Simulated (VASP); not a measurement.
# HoHgBr4 (F-43m) in VASP: further runs

Runs on HoHgBr4. Level: PBE. Tasks: single point, relaxation of cell and atoms.

Everything below comes from runs of VASP 6.6.1. Logs are shortened: lines on timing, memory, paths and dates and some standing lists are left out, and cuts for length are marked.

**1. The cell of the first run**

Symmetry: F-43m, No. 216, cubic system. Conventional cell: a = 8.877 Å, b = 8.877 Å, c = 8.877 Å, α = 90.00°, β = 90.00°, γ = 90.00°. Within 4.8 Å of Ho (site symmetry -43m) lie 12 Br at 3.68 Å and 4 Hg at 3.84 Å. Hg (site symmetry -43m) has 12 Br at 3.68 Å and 4 Ho at 3.84 Å within 4.8 Å. Within 4.1 Å of Br (site symmetry 3m) lie 6 Br at 3.12 to 3.15 Å and 3 Ho at 3.68 Å and 3 Hg at 3.68 Å.

The cell was generated, and may not be a known phase.

**2. Single point, PBE**

Input file INCAR:

```
PREC = Accurate
ENCUT = 690
EDIFF = 1E-6
ISMEAR = 0
SIGMA = 0.1
LREAL = F
LASPH = T
NELM = 300
ALGO = All
ISIF = 2
LWAVE = F
LCHARG = F
GGA = PE
NBANDS = 40
GGA_COMPAT = F
LMAXMIX = 6
ISEARCH = 1
KPAR = 4
```

Input file KPOINTS:

```
Automatic mesh
0
Gamma
  8 8 8
```

Input file POSCAR:

```
HoHgBr4
1.0
    0.0000000000      4.4383305958      4.4383305958
    4.4383305958      0.0000000000      4.4383305958
    4.4383305958      4.4383305958      0.0000000000
Ho Hg Br
1 1 4
Direct
    0.0000000000      0.0000000000      0.0000000000
    0.7500000000      0.7500000000      0.7500000000
    0.8768297965      0.3743900678      0.3743900678
    0.3743900678      0.3743900678      0.3743900678
    0.3743900678      0.8768297965      0.3743900678
    0.3743900678      0.3743900678      0.8768297965
```

Potentials or basis: VASP PAW PBE potentials, release 64 (Ho, Hg, Br).

The run is started by

```bash
$ cat potpaw_PBE.64/Ho/POTCAR potpaw_PBE.64/Hg/POTCAR potpaw_PBE.64/Br/POTCAR > POTCAR
$ mpirun -np 4 vasp_std > vasp.out
```

OUTCAR:

```text
PREC = Accurate
   ENCUT = 690
   EDIFF = 1E-6
   ISMEAR = 0
   LREAL = F
   LASPH = T
   NELM = 300
   ISIF = 2
   GGA = PE

 ion  position               nearest neighbor table
   1  0.000  0.000  0.000-
   2  0.750  0.750  0.750-
   3  0.877  0.374  0.374-
   4  0.374  0.374  0.374-
   5  0.374  0.877  0.374-
   6  0.374  0.374  0.877-

  LATTYP: Found a face centered cubic cell.
 ALAT       =     8.8766611916

  Lattice vectors:

 A1 = (   0.0000000000,   4.4383305958,   4.4383305958)
 A2 = (   4.4383305958,   0.0000000000,   4.4383305958)
 A3 = (   4.4383305958,   4.4383305958,   0.0000000000)

Analysis of symmetry for initial positions (statically):
=====================================================================
 Subroutine PRICEL returns:
 Original cell was already a primitive cell.

 Routine SETGRP: Setting up the symmetry group for a
 face centered cubic supercell.

 Subroutine GETGRP returns: Found 24 space group operations
 (whereof 24 operations were pure point group operations)
 out of a pool of 48 trial point group operations.

The static configuration has the point symmetry T_d .

Analysis of symmetry for dynamics (positions and initial velocities):
=====================================================================
 Subroutine PRICEL returns:
 Original cell was already a primitive cell.

 Routine SETGRP: Setting up the symmetry group for a
 face centered cubic supercell.

 Subroutine GETGRP returns: Found 24 space group operations
 (whereof 24 operations were pure point group operations)
 out of a pool of 48 trial point group operations.

The dynamic configuration has the point symmetry T_d .

 Subroutine INISYM returns: Found 24 space group operations
 (whereof 24 operations are pure point group operations),
 and found     1 'primitive' translations

----------------------------------------------------------------------------------------

                                     Primitive cell

  volume of cell :     174.8594

  direct lattice vectors                    reciprocal lattice vectors
     0.000000000  4.438330596  4.438330596    -0.112654970  0.112654970  0.112654970
     4.438330596  0.000000000  4.438330596     0.112654970 -0.112654970  0.112654970
     4.438330596  4.438330596  0.000000000     0.112654970  0.112654970 -0.112654970

  length of vectors
     6.276747323  6.276747323  6.276747323     0.195124132  0.195124132  0.195124132

  position of ions in fractional coordinates (direct lattice)
     0.000000000  0.000000000  0.000000000
     0.750000000  0.750000000  0.750000000
     0.876829796  0.374390068  0.374390068
     0.374390068  0.374390068  0.374390068
     0.374390068  0.876829796  0.374390068
     0.374390068  0.374390068  0.876829796

  ion indices of the primitive-cell ions
   primitive index   ion index
                 1           1
                 2           2
                 3           3
                 4           4
                 5           5
                 6           6

----------------------------------------------------------------------------------------

 KPOINTS: Automatic mesh

Automatic generation of k-mesh.
 Grid dimensions read from file:
 generate k-points for:    8    8    8

 Generating k-lattice:

  Cartesian coordinates                     Fractional coordinates (reciprocal lattice)
    -0.014081871  0.014081871  0.014081871     0.125000000  0.000000000  0.000000000
     0.014081871 -0.014081871  0.014081871     0.000000000  0.125000000  0.000000000
     0.014081871  0.014081871 -0.014081871     0.000000000  0.000000000  0.125000000

  Length of vectors
     0.024390516  0.024390516  0.024390516

  Shift w.r.t. Gamma in fractional coordinates (k-lattice)
     0.000000000  0.000000000  0.000000000

 Subroutine IBZKPT returns following result:
 ===========================================

 Found     29 irreducible k-points:

 Following reciprocal coordinates:
            Coordinates               Weight
  0.000000  0.000000  0.000000      1.000000
  0.125000  0.000000  0.000000      8.000000
  0.250000  0.000000  0.000000      8.000000
  0.375000  0.000000  0.000000      8.000000
  0.500000  0.000000  0.000000      4.000000
  0.125000  0.125000  0.000000      6.000000
[... 16 lines left out ...]
  0.500000  0.250000  0.125000     48.000000
 -0.375000  0.250000  0.125000     24.000000
 [... further k-points ...]
   k-points           NKPTS =     29   k-points in BZ     NKDIM =     29   number of bands    NBANDS=     40
   number of dos      NEDOS =    301   number of ions     NIONS =      6
   total plane-waves  NPLWV = 157464
   dimension x,y,z NGX =    54 NGY =   54 NGZ =   54
   dimension x,y,z NGXF=   108 NGYF=  108 NGZF=  108
   ions per type =               1   1   4
   NGX,Y,Z   is equivalent  to a cutoff of  14.30, 14.30, 14.30 a.u.
   NGXF,Y,Z  is equivalent  to a cutoff of  28.60, 28.60, 28.60 a.u.
 SYSTEM =  unknown system
   PREC   = accura    normal or accurate (medium, high low for compatibility)
   ISTART =      0    job   : 0-new  1-cont  2-samecut
   ICHARG =      2    charge: 1-file 2-atom 10-const
   ISPIN  =      1    spin polarized calculation?
   LNONCOLLINEAR =      F non collinear calculations
   LSORBIT =      F    spin-orbit coupling
   LASPH  =      T    aspherical Exc in radial PAW
   ENCUT  =  690.0 eV  50.71 Ry    7.12 a.u.  13.44 13.44 13.44*2*pi/ulx,y,z
   NELM   =    300;   NELMIN=  2; NELMDL= -5     # of ELM steps
   EDIFF  = 0.1E-05   stopping-criterion for ELM
   LREAL  =      F    real-space projection
   EDIFFG = 0.1E-04   stopping-criterion for IOM
   NSW    =      0    number of steps for IOM
   IBRION =     -1    ionic relax: 0-MD 1-quasi-New 2-CG
   NFREE  =      0    steps in history (QN), initial steepest desc. (CG)
   ISIF   =      2    stress and relaxation
   ISYM   =      2    0-nonsym 1-usesym 2-fastsym
   POTIM  = 0.5000    time-step for ionic-motion
   TEBEG  =    0.0;   TEEND  =   0.0 temperature during run
   PSTRESS=    0.0 pullay stress
   NELECT =      61.0000    total number of electrons
   NUPDOWN=      -1.0000    fix difference up-down
   EMIN   =  10.00;   EMAX   =-10.00  energy-range for DOS
   EFERMI =   0.00;   METHOD = LEGACY
   ISMEAR =     0;   SIGMA  =   0.10  broadening in eV -4-tet -1-fermi 0-gaus
   EFERMI_NEDOS =   21; number of points for ismear=-14 and -15
   IALGO  =     58    algorithm
   IMIX   =      4    mixing-type and parameters
     AMIX     =   0.40;   BMIX     =  1.00
     AMIX_MAG =   1.60;   BMIX_MAG =  1.00
  volume/ion in A,a.u.               =      29.14       196.67
  Fermi-wavevector in a.u.,A,eV,Ry     =   1.152449  2.177813 18.070431  1.328139
  Thomas-Fermi vector in A             =   2.289100
   LORBIT       =      0    0 simple, 1 ext, 2 COOP (PROOUT), +10 PAW based schemes
   GGA     = PE    functional components
   LHFCALC =     F    Hartree Fock is set to
   AEXX    =    0.0000 exact exchange contribution
   IVDW    =     0    specifies the selected vdW correction
   LEPSILON=     F    determine dielectric tensor
   LRPA    =     F    only Hartree local field effects (RPA)
 non-spin polarized calculation
 Gauss-broadening in eV      SIGMA  =   0.10
  energy-cutoff  :      690.00
  volume of cell :      174.86
 maximum number of plane-waves:      7239
 NGX is ok and might be reduce to    54

 number of electron      61.0000008 magnetization

 Free energy of the ion-electron system (eV)
  ---------------------------------------------------
  ext. energy  EPLUGINS =         0.00000000
  ---------------------------------------------------
  free energy    TOTEN  =       -12.52143195 eV

  energy without entropy =      -12.20458434  energy(sigma->0) =      -12.36300814

 E-fermi :   2.0402     XC(G=0):  -9.1441

 val. band max:        2.0398807965   @ k =   0.3750   0.2500   0.0000
 cond. band min:       2.0528821513   @ k =   0.3750   0.1250   0.0000
 fundamental gap:      0.0130013548
 Fermi energy:         2.0401964592

 k-point     1 :       0.0000    0.0000    0.0000
  band No.  band energies     occupation
      1     -45.2055      2.00000
      2     -20.5847      2.00000
      3     -20.5847      2.00000
      4     -20.5847      2.00000
      5     -13.5739      2.00000
      6     -11.9859      2.00000
[... 32 lines left out ...]
     39       6.2563      0.00000
     40       6.4248      0.00000

 k-point     2 :       0.1250    0.0000    0.0000
  band No.  band energies     occupation
      1     -45.2054      2.00000
      2     -20.5850      2.00000
      3     -20.5847      2.00000
      4     -20.5847      2.00000
      5     -13.5367      2.00000
      6     -12.0466      2.00000
[... 32 lines left out ...]
     39       6.3627      0.00000
     40       6.5922      0.00000

 k-point     3 :       0.2500    0.0000    0.0000
  band No.  band energies     occupation
      1     -45.2054      2.00000
      2     -20.5857      2.00000
      3     -20.5848      2.00000
      4     -20.5848      2.00000
      5     -13.4339      2.00000
      6     -12.2048      2.00000
[... 32 lines left out ...]
     39       5.9373      0.00000
     40       6.8616      0.00000

 k-point     4 :       0.3750    0.0000    0.0000
  band No.  band energies     occupation
      1     -45.2054      2.00000
      2     -20.5865      2.00000
      3     -20.5848      2.00000
      4     -20.5848      2.00000
      5     -13.2998      2.00000
      6     -12.3924      2.00000
[... 32 lines left out ...]
     39       5.7695      0.00000
     40       7.1217      0.00000
[... 772 lines left out ...]
     39       5.9416      0.00000
     40       6.9395      0.00000

 k-point    23 :       0.5000    0.2500    0.1250
  band No.  band energies     occupation
      1     -45.2054      2.00000
      2     -20.5863      2.00000
      3     -20.5853      2.00000
      4     -20.5850      2.00000
      5     -13.2070      2.00000
      6     -12.5028      2.00000
[... 32 lines left out ...]
     39       5.8819      0.00000
     40       6.6390      0.00000

 k-point    24 :      -0.3750    0.2500    0.1250
  band No.  band energies     occupation
      1     -45.2054      2.00000
      2     -20.5865      2.00000
      3     -20.5854      2.00000
      4     -20.5850      2.00000
      5     -13.1275      2.00000
      6     -12.5977      2.00000
[... 32 lines left out ...]
     39       5.7874      0.00000
     40       6.4287      0.00000

 [... further k-points ...]
[... 5 lines left out ...]
  --------------------------------------------------------------------------------------
  -------------------------------------------------------------------------------------
  Total        1.7387128      1.7387128      1.7387128     -0.0000000     -0.0000000      0.0000000
  in kB       15.9312372     15.9312372     15.9312372     -0.0000000     -0.0000000      0.0000000
  external PRESSURE =      15.9312372 kB  Pullay stress =       0.0000000 kB

 VOLUME and BASIS-vectors are now :
 -----------------------------------------------------------------------------
  energy-cutoff  :      690.00
  volume of cell :      174.86
      direct lattice vectors                 reciprocal lattice vectors
     0.000000000  4.438330596  4.438330596    -0.112654970  0.112654970  0.112654970
     4.438330596  0.000000000  4.438330596     0.112654970 -0.112654970  0.112654970
     4.438330596  4.438330596  0.000000000     0.112654970  0.112654970 -0.112654970

 POSITION                                       TOTAL-FORCE (eV/Angst)
 -----------------------------------------------------------------------------------
      0.00000      0.00000      0.00000        -0.000000     -0.000000     -0.000000
      6.65750      6.65750      6.65750        -0.000000     -0.000000     -0.000000
      3.32333      5.55333      5.55333         0.036890     -0.036890     -0.036890
      3.32333      3.32333      3.32333         0.036890      0.036890      0.036890
      5.55333      3.32333      5.55333        -0.036890      0.036890     -0.036890
      5.55333      5.55333      3.32333        -0.036890     -0.036890      0.036890
 -----------------------------------------------------------------------------------
    total drift:                                0.000001      0.000001      0.000001

  FREE ENERGIE OF THE ION-ELECTRON SYSTEM (eV)
  ---------------------------------------------------
  free  energy   TOTEN  =       -12.5214319489 eV

  energy  without entropy=      -12.2045893528  energy(sigma->0) =      -12.36301065
```

Run time: 7.8 min. Hardware: 4 MPI ranks of Intel Xeon 6975P-C (Granite Rapids), shared host; peak memory 0.88 GiB.

Results:

```yaml
Free_energy: -12.5214 eV
Pressure: 1.6 GPa
Largest_force: 0.064 eV/Å
Band_gap_on_the_k_mesh: zero (an odd number of electrons rules out a gap without spin polarisation)
```

Forces in eV/Å, atoms in the order of the input:
```
Ho   0.000  0.000  0.000
Hg   0.000  0.000  0.000
Br   0.037 -0.037 -0.037
Br   0.037  0.037  0.037
Br  -0.037  0.037 -0.037
Br  -0.037 -0.037  0.037
```

Caveat: spin-orbit coupling is left out, which moves the levels of the heavy elements; an odd number of electrons without spin polarisation forces a metal; a magnetic or distorted state may lie lower; the run has no spin polarisation; semilocal functionals describe open f shells poorly, which spoils levels, moments and volumes. Spin polarisation is off, so any magnetic state and its effect on volume and gap are missing.

**3. Relaxation of cell and atoms, PBE**

This run uses another cell than the first one, of 29.33 Å³/atom.

Input file INCAR:

```
SYSTEM = HoHgBr4
PREC = Accurate
ENCUT = 690
EDIFF = 1E-7
ISMEAR = 0
SIGMA = 0.1
LREAL = .FALSE.
LASPH = .TRUE.
NELM = 300
ALGO = All
ISIF = 3
LWAVE = .FALSE.
LCHARG = .FALSE.
GGA = PE
IBRION = 2
NSW = 100
EDIFFG = -0.01
GGA_COMPAT = .FALSE.
NELMIN = 4
LMAXMIX = 6
ISEARCH = 1
KPAR = 4
```

Input file KPOINTS:

```
Automatic mesh
0
G
  8 8 8
  0 0 0
```

Input file POSCAR:

```
HoHgBr4
1.0
    0.0000000000      4.4480193400      4.4480193400
    4.4480193400      0.0000000000      4.4480193400
    4.4480193400      4.4480193400      0.0000000000
Ho Hg Br
1 1 4
Direct
    0.0000000000      0.0000000000      0.0000000000
    0.7500000000      0.7500000000      0.7500000000
    0.8748289600      0.3750570100      0.3750570100
    0.3750570100      0.3750570100      0.3750570100
    0.3750570100      0.8748289600      0.3750570100
    0.3750570100      0.3750570100      0.8748289600
```

Potentials or basis: VASP PAW PBE potentials, release 64 (Ho, Hg, Br).

The run is started by

```bash
$ cat potpaw_PBE.64/Ho/POTCAR potpaw_PBE.64/Hg/POTCAR potpaw_PBE.64/Br/POTCAR > POTCAR
$ mpirun -np 4 vasp_std > vasp.out
```

Wall time 38 min (4 MPI ranks of Intel Xeon 6975P-C (Granite Rapids), shared host); peak memory 0.86 GiB.

Results (log left out):

| Item | Value |
| --- | --- |
| Free energy | -12.5712 eV |
| Relaxed volume | 30.88 Å³/atom |
| Relaxed cell | a = 6.399 Å, b = 6.399 Å, c = 6.399 Å, α = 60.00°, β = 60.00°, γ = 60.00° |
| Space group after relaxing (to 0.1 Å) | F-43m (No. 216) |
| Energy gained by relaxing | 6.5 meV/atom |
| Ionic steps | 5 |
| Pressure after relaxing | 0.0 GPa |
| Largest force after relaxing | 0.007 eV/Å |
| Band gap on the k mesh | zero (an odd number of electrons rules out a gap without spin polarisation) |

Forces on the atoms (eV/Å):
```
Ho   0.000  0.000  0.000
Hg   0.000  0.000  0.000
Br  -0.004  0.004  0.004
Br  -0.004 -0.004 -0.004
Br   0.004 -0.004  0.004
Br   0.004  0.004 -0.004
```

The path:
```
step  energy change (eV)  largest force (eV/Å)  pressure (GPa)  volume (Å³)
   1              0.0000                0.0792            1.39       176.01
   2             -0.0359                0.0310            0.37       182.56
   3             -0.0392                0.0126           -0.03       185.52
   4             -0.0392                0.0149            0.00       185.31
   5             -0.0392                0.0068            0.01       185.29
```

Final structure:
```yaml
crystal:
  lattice:
    - [0.00000, 4.52486, 4.52486]
    - [4.52486, 0.00000, 4.52486]
    - [4.52486, 4.52486, 0.00000]
  atoms:
    - { symbol: Ho, position: [0.00000, 0.00000, 0.00000] }
    - { symbol: Hg, position: [0.75000, 0.75000, 0.75000] }
    - { symbol: Br, position: [0.87602, 0.37466, 0.37466] }
    - { symbol: Br, position: [0.37466, 0.37466, 0.37466] }
    - { symbol: Br, position: [0.37466, 0.87602, 0.37466] }
    - { symbol: Br, position: [0.37466, 0.37466, 0.87602] }
```

Levels at points of the mesh, in eV from the Fermi level:
| k point | band 28 | band 29 | band 30 | band 31 | band 32 | band 33 | band 34 | band 35 | band 36 |
| --- | --- | --- | --- | --- | --- | --- | --- | --- | --- |
| (0.00, 0.00, 0.00) | -0.03 | -0.03 | -0.03 | 0.28 | 0.28 | 0.28 | 2.48 | 2.48 | 2.54 |
| (0.50, 0.00, 0.00) | -0.06 | -0.06 | -0.06 | -0.05 | 0.17 | 0.17 | 1.71 | 3.01 | 3.06 |
| (0.50, 0.50, 0.00) | -0.06 | -0.06 | -0.04 | -0.04 | 0.07 | 0.07 | 2.19 | 2.74 | 2.74 |

Caveat: spin-orbit coupling is left out, which moves the levels of the heavy elements; an odd number of electrons without spin polarisation forces a metal; a magnetic or distorted state may lie lower; the run has no spin polarisation; semilocal functionals describe open f shells poorly, which spoils levels, moments and volumes. Spin polarisation is off, so any magnetic state and its effect on volume and gap are missing.
